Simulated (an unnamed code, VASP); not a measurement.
# One calculation of Sc, two programs

The input POSCAR:

```
Sc
1.0
    0.0000000000      2.3386150000      2.2705000000
    2.2023850000      0.0000000000      2.2705000000
    2.2023850000      2.3386150000      0.0000000000
Sc
1
Direct
    0.0000000000      0.0000000000      0.0000000000
```

Contents of INCAR.step1:

```
SYSTEM = Sc
ALGO     = Normal         ! electronic algorithm
EDIFF    = 1E-4           ! SCF threshold, eV
ENCUT    = 520            ! plane-wave cutoff, eV
GGA      = PE             ! functional
ISMEAR   = 0              ! smearing method
LASPH    = .TRUE.         ! aspherical terms in the spheres
LCHARG   = .FALSE.        ! write CHGCAR
LREAL    = .FALSE.        ! projectors in reciprocal space
LWAVE    = .TRUE.         ! write WAVECAR
NBANDS   = 12             ! bands
NELM     = 100            ! most SCF steps
PREC     = Accurate       ! precision mode
SIGMA    = 0.15           ! smearing width, eV
```

INCAR.step2

```
SYSTEM = Sc
ALGO     = Normal         ! electronic algorithm
EDIFF    = 1E-6           ! SCF threshold, eV
ENCUT    = 520            ! plane-wave cutoff, eV
ISIF     = 2              ! what is computed and relaxed
ISMEAR   = 0              ! smearing method
ISTART   = 1            
LASPH    = .TRUE.         ! aspherical terms in the spheres
LCHARG   = .TRUE.         ! write CHGCAR
LELF     = .TRUE.         ! ELF
LMIXTAU  = .TRUE.       
LREAL    = .FALSE.        ! projectors in reciprocal space
LVHAR    = .TRUE.       
LWAVE    = .FALSE.        ! write WAVECAR
METAGGA  = R2SCAN         ! meta-GGA
NBANDS   = 12             ! bands
NELM     = 100            ! most SCF steps
PREC     = Accurate       ! precision mode
SIGMA    = 0.15           ! smearing width, eV
```

Contents of KPOINTS:

```
k-points
0
G
  18 18 18
  0 0 0
```

Input for the unnamed code:

```yaml
crystal:
  lattice:
    - [0.0, 2.338615, 2.2705]
    - [2.202385, 0.0, 2.2705]
    - [2.202385, 2.338615, 0.0]
  atoms:
    - { symbol: Sc, position: [0.0, 0.0, 0.0] }
basis:
  ecutwfc: 500
kpoints:
  mp_grid: { grid: [18, 18, 18] }
hamiltonian:
  xc: r2scan
scf:
  occupations: { method: gaussian, width: 0.15 }
output:
  forces: true
  stress: true
  eigenvalues: true
```

Change from the starting cell: strain -0.0300 x Voigt [1, -1, 0, 0, 0, 0], atoms carried along.

Alike in both runs: task single point; functional r2SCAN; k mesh 18 × 18 × 18; occupations gaussian, width 0.15 eV; no spin polarisation.

|  | VASP | unnamed code |
| --- | --- | --- |
| version | VASP 6.6.1 | unnamed code |
| potentials or method | VASP PAW PBE potentials, release 64 (Sc_sv) | scalar-relativistic, plane waves, PAW |
| plane-wave cutoff (eV) | 520 | 500 |
| valence electrons in the cell | 11 | 11 |

```tsv
	VASP	unnamed code	unnamed code less VASP
gap on the k mesh at the Fermi level (eV)	none	none	-
pressure (GPa)	4.3	4.1	-0.22
traceless stress, the component that is largest in VASP (GPa)	-0.42	-0.42	+0.001
```

VASP's potentials were made for PBE, not for r2SCAN. A gap of «none» marks a metal or a gap that the smearing closes.

Cost of the runs:

|  | unnamed code | VASP |
| --- | --- | --- |
| wall time | 22 s | not given |
| run on | 1 thread | 1 core |
| processor | Arm Neoverse V1 | Intel Xeon 8259CL |
| launch command | `dft run input.yaml --threads 1 --pin off --max-ram 2560MiB --backend cpu --events-out ev --progress --plain --runs-dir out` | `mpirun -np 1 vasp_std > vasp.out` |

Each run was timed once on a shared host, so it is rough. A run may also have computed things that aren't shown. The unnamed code was a development build.
